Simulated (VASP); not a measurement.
Write the native input for VASP 6.6.1 that does the following.

* Task: relaxation of cell and atoms
* Functional: PBE
* Potentials or basis: VASP PAW PBE potentials, release 64 (Zr_sv, W_sv, Se)
* Cutoff: 500 eV
* k mesh: 2 × 2 × 3
* Occupations: gaussian, width 0.15 eV
* Spin: no spin polarisation
* Dipole correction: no
* Further INCAR settings: ALGO = Normal; EDIFF = 1e-07; IBRION = 2; EDIFFG = -0.08; NSW = 36; ISIF = 3

The structure of ZrWSe3 lies in POSCAR:

```
ZrWSe3
1.0
    5.4377690600      0.0000000000      0.0000000000
    0.0000000000      5.4377690600      0.0000000000
    0.0000000000      0.0000000000      4.3712869900
Zr W Se
1 1 3
Direct
    0.5000000000      0.5000000000      0.0000000000
    0.0000000000      0.0000000000      0.5000000000
    0.5000000000      0.0000000000      0.0000000000
    0.0000000000      0.5000000000      0.0000000000
    0.0000000000      0.0000000000      0.0000000000
```

The cell was generated, and may not be a known phase.

These files were run (other wordings do the same):

INCAR

```
ALGO = Normal
EDIFF = 1E-7
EDIFFG = -0.08
ENCUT = 500
GGA = PE
GGA_COMPAT = False
IBRION = 2
ISIF = 3
ISMEAR = 0
LASPH = True
LCHARG = False
LREAL = False
LWAVE = False
NELM = 120
NELMIN = 4
NSW = 36
PREC = Accurate
SIGMA = 0.15
```

KPOINTS

```
k-points
0
Gamma
  2 2 3
```

Potentials or basis: VASP PAW PBE potentials, release 64 (Zr_sv, W_sv, Se).

Command:

```sh
$ cat potpaw_PBE.64/Zr_sv/POTCAR potpaw_PBE.64/W_sv/POTCAR potpaw_PBE.64/Se/POTCAR > POTCAR
$ mpirun -np 1 vasp_std > vasp.out
```

It gave:

- Relaxed volume: 27.41 Å³/atom
- Relaxed cell: a = 5.432 Å, b = 5.432 Å, c = 4.644 Å, α = 90.00°, β = 90.00°, γ = 90.00°
- Space group after relaxing (to 0.1 Å): P4/mmm (No. 123)
- Energy gained by relaxing: 91.9 meV/atom
- Ionic steps: 4
- Pressure after relaxing: -0.1 GPa
- Band gap on the k mesh: zero (bands 22 and 23 overlap by 0.41 eV)

Caveat: the k points lie up to 0.58 Å⁻¹ apart in the final cell; spin-orbit coupling is left out, which moves the levels of the heavy elements.

Run time: 100 s on 1 thread of Intel(R) Xeon(R) Processor (Emerald Rapids), on a shared host, peak memory 0.23 GiB.
